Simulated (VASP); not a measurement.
Input of a VASP 6.6.1 run:

Contents of INCAR:

```
SYSTEM = W
ALGO = Normal
EDIFF = 1E-6
ENCUT = 500
GGA_COMPAT = .FALSE.
ISIF = 2
ISMEAR = -1
LASPH = .TRUE.
LCHARG = .FALSE.
LREAL = .FALSE.
LWAVE = .FALSE.
NBANDS = 13
NELM = 120
PREC = Accurate
SIGMA = 0.05
```

KPOINTS

```
k-points
0
G
  14 14 14
  0 0 0
```

The input POSCAR:

```
W
1.0
   -0.0203000000      2.0198500000      2.0198500000
    2.0198500000     -0.0203000000      2.0198500000
    2.0198500000      2.0198500000     -0.0203000000
W
1
Direct
    0.0000000000      0.0000000000      0.0000000000
```

Potentials or basis: VASP PAW LDA potentials, release 64 (W_sv).

The run is started by

```sh
$ cat potpaw_LDA.64/W_sv/POTCAR > POTCAR
$ mpirun -np 1 vasp_std > vasp.out
```

(1) What does it give for the pressure?

(2) What does it give for the band gap on the k mesh?

## Answers

(1) -16.3 GPa.

(2) zero (bands 7 and 8 overlap by 3.66 eV).

Caveat: the cell differs from its parent crystal (equal xy, yz and zx shear strains of -1 %); the cell stands under tension; spin-orbit coupling is left out, which moves the levels of the heavy elements.

The LDA single point behind this took 29 s of wall time on one MPI rank of Intel Xeon 8481C. The host was shared with other jobs.
